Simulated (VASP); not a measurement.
# Ir in VASP: relaxation of the atoms with PBE

Aim: the relaxation of the atoms of Ir with PBE.

Everything below comes from runs of VASP 6.6.1. Logs are shortened: lines on timing, memory, paths and dates and some standing lists are left out, and cuts for length are marked.

## (1) The cell of the first run

The cell holds a slab with vacuum, 16 atoms: a = 5.474 Å, b = 5.474 Å, c = 23.704 Å, α = 90.00°, β = 90.00°, γ = 120.00°.

## (2) Relaxation of the atoms, PBE

INCAR

```
ALGO = Normal
DIPOL = 0.5 0.5 0.500
EDIFF = 1E-6
EDIFFG = -0.03
ENCUT = 520
GGA = PE
IBRION = 2
IDIPOL = 3
ISIF = 2
ISMEAR = 0
LASPH = True
LCHARG = False
LDIPOL = True
LREAL = Auto
LUSENCCL = False
LWAVE = False
NELM = 100
NSW = 90
PREC = Accurate
SIGMA = 0.1
```

KPOINTS

```
k-points
0
Gamma
  6 6 1
```

POSCAR

```
Ir
1.0
    5.4739412005      0.0000000000      0.0000000000
   -2.7369706003      4.7405721385      0.0000000000
    0.0000000000      0.0000000000     23.7041814117
Ir
16
Selective dynamics
Direct
    0.3333333333      0.1666666667      0.3585865233  F F F
    0.3333333333      0.6666666667      0.3585865233  F F F
    0.8333333333      0.1666666667      0.3585865233  F F F
    0.8333333333      0.6666666667      0.3585865233  F F F
    0.6666666667      0.3333333333      0.4528621744  F F F
    0.6666666667      0.8333333333      0.4528621744  F F F
    0.1666666667      0.3333333333      0.4528621744  F F F
    0.1666666667      0.8333333333      0.4528621744  F F F
    0.0000000000      0.5000000000      0.5471378256  T T T
    0.0000000000      0.0000000000      0.5471378256  T T T
    0.5000000000      0.5000000000      0.5471378256  T T T
    0.5000000000      0.0000000000      0.5471378256  T T T
    0.3333333333      0.6666666667      0.6414134767  T T T
    0.3333333333      0.1666666667      0.6414134767  T T T
    0.8333333333      0.6666666667      0.6414134767  T T T
    0.8333333333      0.1666666667      0.6414134767  T T T
```

Potentials or basis: VASP PAW PBE potentials, release 64 (Ir).

Command:

```bash
$ cat potpaw_PBE.64/Ir/POTCAR > POTCAR
$ mpirun -np 1 vasp_std > vasp.out
```

OUTCAR:

```text
EDIFF = 1E-6
   EDIFFG = -0.03
   ENCUT = 520
   GGA = PE
   IBRION = 2
   ISIF = 2
   ISMEAR = 0
   LASPH = True
   LREAL = Auto
   NELM = 100
   NSW = 90
   PREC = Accurate

 ion  position               nearest neighbor table
   1  0.333  0.167  0.359-   7 2.74   5 2.74   8 2.74   3 2.74   3 2.74   4 2.74   4 2.74   2 2.74
                             2 2.74
   2  0.333  0.667  0.359-   8 2.74   6 2.74   7 2.74   4 2.74   4 2.74   3 2.74   3 2.74   1 2.74
                             1 2.74
   3  0.833  0.167  0.359-   5 2.74   7 2.74   6 2.74   1 2.74   1 2.74   2 2.74   2 2.74   4 2.74
                             4 2.74
   4  0.833  0.667  0.359-   6 2.74   8 2.74   5 2.74   2 2.74   2 2.74   1 2.74   1 2.74   3 2.74
                             3 2.74
   5  0.667  0.333  0.453-   3 2.74   1 2.74   4 2.74   7 2.74   7 2.74   8 2.74   8 2.74   6 2.74
                             6 2.74   9 2.74  12 2.74  11 2.74
   6  0.667  0.833  0.453-   4 2.74   2 2.74   3 2.74   8 2.74   8 2.74   7 2.74   7 2.74   5 2.74
                             5 2.74  10 2.74  11 2.74  12 2.74
   7  0.167  0.333  0.453-   1 2.74   3 2.74   2 2.74   5 2.74   5 2.74   6 2.74   6 2.74   8 2.74
                             8 2.74  11 2.74  10 2.74   9 2.74
   8  0.167  0.833  0.453-   2 2.74   4 2.74   1 2.74   6 2.74   6 2.74   5 2.74   5 2.74   7 2.74
                             7 2.74  12 2.74   9 2.74  10 2.74
   9  0.000  0.500  0.547-  13 2.74  16 2.74  15 2.74  11 2.74  11 2.74  12 2.74  12 2.74  10 2.74
[... 22 lines left out ...]
 A1 = (   5.4739412005,   0.0000000000,   0.0000000000)
 A2 = (  -2.7369706003,   4.7405721385,   0.0000000000)
 A3 = (   0.0000000000,   0.0000000000,  23.7041814117)

Analysis of symmetry for initial positions (statically):
=====================================================================
 Subroutine PRICEL returns following result:

  LATTYP: Found a hexagonal cell.
 ALAT       =     2.7369706002
 C/A-ratio  =     8.6607365857
[... 12 lines left out ...]
 Subroutine GETGRP returns: Found 12 space group operations
 (whereof  6 operations were pure point group operations)
 out of a pool of 24 trial point group operations.

The static configuration has the point symmetry C_3v.
 The point group associated with its full space group is D_3d.

Analysis of symmetry for dynamics (positions and initial velocities):
=====================================================================
 Subroutine PRICEL returns following result:

  LATTYP: Found a hexagonal cell.
 ALAT       =     2.7369706002
 C/A-ratio  =     8.6607365857
[... 12 lines left out ...]
 Subroutine GETGRP returns: Found 12 space group operations
 (whereof  6 operations were pure point group operations)
 out of a pool of 24 trial point group operations.

The dynamic configuration has the point symmetry C_3v.
 The point group associated with its full space group is D_3d.

Analysis of constrained symmetry for selective dynamics:
=====================================================================
 Subroutine PRICEL returns following result:

  LATTYP: Found a hexagonal cell.
 ALAT       =     2.7369706002
 C/A-ratio  =     8.6607365857
[... 12 lines left out ...]
 Subroutine GETGRP returns: Found  6 space group operations
 (whereof  6 operations were pure point group operations)
 out of a pool of 24 trial point group operations.

The constrained configuration has the point symmetry C_3v.

 Subroutine INISYM returns: Found  6 space group operations
 (whereof  6 operations are pure point group operations),
 and found     4 'primitive' translations

----------------------------------------------------------------------------------------

                                     Primitive cell

  volume of cell :     153.7786

  direct lattice vectors                    reciprocal lattice vectors
     2.736970600  0.000000000  0.000000000     0.365367461  0.210945002 -0.000000000
    -1.368485300  2.370286069  0.000000000     0.000000000  0.421890004  0.000000000
     0.000000000  0.000000000 23.704181412     0.000000000 -0.000000000  0.042186650

  length of vectors
     2.736970600  2.736970600 23.704181412     0.421890004  0.421890004  0.042186650

  position of ions in fractional coordinates (direct lattice)
     0.666666667  0.333333333  0.358586523
     0.333333333  0.666666667  0.452862174
     1.000000000  0.000000000  0.547137826
     0.666666667  0.333333333  0.641413477

  ion indices of the primitive-cell ions
[... 52 lines left out ...]
   ICHARG =      2    charge: 1-file 2-atom 10-const
   ISPIN  =      1    spin polarized calculation?
   LNONCOLLINEAR =      F non collinear calculations
   LSORBIT =      F    spin-orbit coupling
   LASPH  =      T    aspherical Exc in radial PAW
   ENCUT  =  520.0 eV  38.22 Ry    6.18 a.u.  10.18 10.18 44.07*2*pi/ulx,y,z
   NELM   =    100;   NELMIN=  2; NELMDL= -5     # of ELM steps
   EDIFF  = 0.1E-05   stopping-criterion for ELM
   LREAL  =      T    real-space projection
   EDIFFG = -.3E-01   stopping-criterion for IOM
   NSW    =     90    number of steps for IOM
   IBRION =      2    ionic relax: 0-MD 1-quasi-New 2-CG
   NFREE  =      1    steps in history (QN), initial steepest desc. (CG)
   ISIF   =      2    stress and relaxation
   ISYM   =      2    0-nonsym 1-usesym 2-fastsym
   POTIM  = 0.5000    time-step for ionic-motion
   TEBEG  =    0.0;   TEEND  =   0.0 temperature during run
   PSTRESS=    0.0 pullay stress
   NELECT =     144.0000    total number of electrons
   NUPDOWN=      -1.0000    fix difference up-down
   EMIN   =  10.00;   EMAX   =-10.00  energy-range for DOS
   EFERMI =   0.00;   METHOD = LEGACY
   ISMEAR =     0;   SIGMA  =   0.10  broadening in eV -4-tet -1-fermi 0-gaus
   EFERMI_NEDOS =   21; number of points for ismear=-14 and -15
   IALGO  =     38    algorithm
   IMIX   =      4    mixing-type and parameters
     AMIX     =   0.40;   BMIX     =  1.00
     AMIX_MAG =   1.60;   BMIX_MAG =  1.00
  volume/ion in A,a.u.               =      38.44       259.44
  Fermi-wavevector in a.u.,A,eV,Ry     =   1.008967  1.906672 13.850932  1.018015
  Thomas-Fermi vector in A             =   2.141867
   LORBIT       =      0    0 simple, 1 ext, 2 COOP (PROOUT), +10 PAW based schemes
   GGA     = PE    functional components
   LHFCALC =     F    Hartree Fock is set to
   AEXX    =    0.0000 exact exchange contribution
   IVDW    =     0    specifies the selected vdW correction
   LEPSILON=     F    determine dielectric tensor
   LRPA    =     F    only Hartree local field effects (RPA)
 conjugate gradient relaxation of ions
 non-spin polarized calculation
 Gauss-broadening in eV      SIGMA  =   0.10
  energy-cutoff  :      520.00
  volume of cell :      615.11
 maximum number of plane-waves:     16614
 NGX is ok and might be reduce to    42

--------------------------------------- Ionic step        1  -------------------------------------------

 number of electron     143.9999988 magnetization

 Free energy of the ion-electron system (eV)
  ---------------------------------------------------
  ext. energy  EPLUGINS =         0.00000000
  ---------------------------------------------------
  free energy    TOTEN  =      -134.34099559 eV

  energy without entropy =     -134.24768311  energy(sigma->0) =     -134.29433935

------------------------ aborting loop because EDIFF is reached ----------------------------------------

  FORCE on cell =-STRESS in cart. coord.  units (eV):
  Direction    XX          YY          ZZ          XY          YZ          ZX
  --------------------------------------------------------------------------------------
  -------------------------------------------------------------------------------------
  Total      -17.5098094    -17.5098094    -11.3860939      0.0000000     -0.0000000      0.0000000
  in kB      -45.6074878    -45.6074878    -29.6571554      0.0000000     -0.0000000      0.0000000
  external PRESSURE =     -40.2907103 kB  Pullay stress =       0.0000000 kB
[... 89 lines left out ...]
 number of electron     143.9999988 magnetization

------------------------ aborting loop because EDIFF is reached ----------------------------------------

 vacuum level on the upper side and lower side of the slab       (xc-potential included)        -0.043        -0.096

  FORCE on cell =-STRESS in cart. coord.  units (eV):
  Direction    XX          YY          ZZ          XY          YZ          ZX
  --------------------------------------------------------------------------------------
  -------------------------------------------------------------------------------------
  Total      -16.3820190    -16.3820190     -7.6192777      0.0000000      0.0000000      0.0000000
  in kB      -42.6699522    -42.6699522    -19.8457965      0.0000000      0.0000000      0.0000000
  external PRESSURE =     -35.0619003 kB  Pullay stress =       0.0000000 kB
[... 81 lines left out ...]
  FREE ENERGIE OF THE ION-ELECTRON SYSTEM (eV)
  ---------------------------------------------------
  free  energy   TOTEN  =      -134.3929430305 eV

  energy  without entropy=     -134.2995136194  energy(sigma->0) =     -134.34622832

 dipolmoment           0.000000      0.000000      0.001300 electrons x Angstroem

--------------------------------------- Ionic step        5  -------------------------------------------

 number of electron     143.9999989 magnetization

 dipolmoment           0.000000      0.000000     -0.002990 electrons x Angstroem

 Free energy of the ion-electron system (eV)
  ---------------------------------------------------
  ext. energy  EPLUGINS =         0.00000000
  ---------------------------------------------------
  free energy    TOTEN  =      -134.40397903 eV

  energy without entropy =     -134.31192310  energy(sigma->0) =     -134.35795106

 E-fermi :   0.3416     XC(G=0):  -6.0259

 val. band max:        0.3054846753   @ k =   0.3333   0.0000   0.0000
 cond. band min:       0.3745339483   @ k =   0.3333   0.1667   0.0000
 fundamental gap:      0.0690492730
 Fermi energy:         0.3415904496

 k-point     1 :       0.0000    0.0000    0.0000
  band No.  band energies     occupation
      1     -10.0261      2.00000
      2      -8.5249      2.00000
      3      -7.3295      2.00000
      4      -7.2590      2.00000
      5      -7.1301      2.00000
      6      -7.1301      2.00000
[... 598 lines left out ...]
     83       0.7447      0.00000
     84       0.8245      0.00000
 [bands above 84 left out]

------------------------ aborting loop because EDIFF is reached ----------------------------------------

 vacuum level on the upper side and lower side of the slab       (xc-potential included)        -0.016         0.004

  FORCE on cell =-STRESS in cart. coord.  units (eV):
  Direction    XX          YY          ZZ          XY          YZ          ZX
  --------------------------------------------------------------------------------------
  -------------------------------------------------------------------------------------
  Total      -15.2566419    -15.2566419     -3.8245337      0.0000000      0.0000000      0.0000000
  in kB      -39.7387028    -39.7387028     -9.9616946      0.0000000      0.0000000      0.0000000
  external PRESSURE =     -29.8130334 kB  Pullay stress =       0.0000000 kB
[... 31 lines left out ...]
  FREE ENERGIE OF THE ION-ELECTRON SYSTEM (eV)
  ---------------------------------------------------
  free  energy   TOTEN  =      -134.4039790320 eV

  energy  without entropy=     -134.3119230960  energy(sigma->0) =     -134.35795106

 reached required accuracy - stopping structural energy minimisation

 vacuum level on the upper side and lower side of the slab         5.786         5.807
```

It took 5.5 min on 1 × NVIDIA H100 80GB with 1 thread of Intel Xeon 8481C, shared host; peak memory 1.5 GiB.

What came out:

| Property | Result |
| --- | --- |
| Free energy | -134.4040 eV |
| Energy gained by relaxing | 3.9 meV/atom |
| Ionic steps | 5 |
| Band gap on the k mesh | zero (bands 72 and 73 overlap by 1.27 eV) |

Step by step:
```
step  energy change (eV)  largest force on free atoms (eV/Å)  pressure (GPa)
   1              0.0000                              0.4379           -4.03
   2             -0.0277                              0.2217           -3.74
   3             -0.0343                              0.3060           -3.51
   4             -0.0519                              0.1897           -3.29
   5             -0.0630                              0.0139           -2.98
```

Final structure:
```
Ir
1.0
     5.47394    0.00000    0.00000
    -2.73697    4.74057    0.00000
     0.00000    0.00000   23.70418
Ir
16
Cartesian
  1.3685 0.7901 8.5000
  0.0000 3.1604 8.5000
  4.1055 0.7901 8.5000
  2.7370 3.1604 8.5000
  2.7370 1.5802 10.7347
  1.3685 3.9505 10.7347
  0.0000 1.5802 10.7347
  -1.3685 3.9505 10.7347
  -1.3685 2.3703 12.9367
  0.0000 0.0000 12.9367
  1.3685 2.3703 12.9367
  2.7370 0.0000 12.9367
  0.0000 3.1604 15.1333
  1.3685 0.7901 15.1333
  2.7370 3.1604 15.1333
  4.1055 0.7901 15.1333
```

Caveat: spin-orbit coupling is left out, which moves the levels of the heavy elements.

The gap in the log of VASP goes by the Fermi energy; the results here count the filled bands.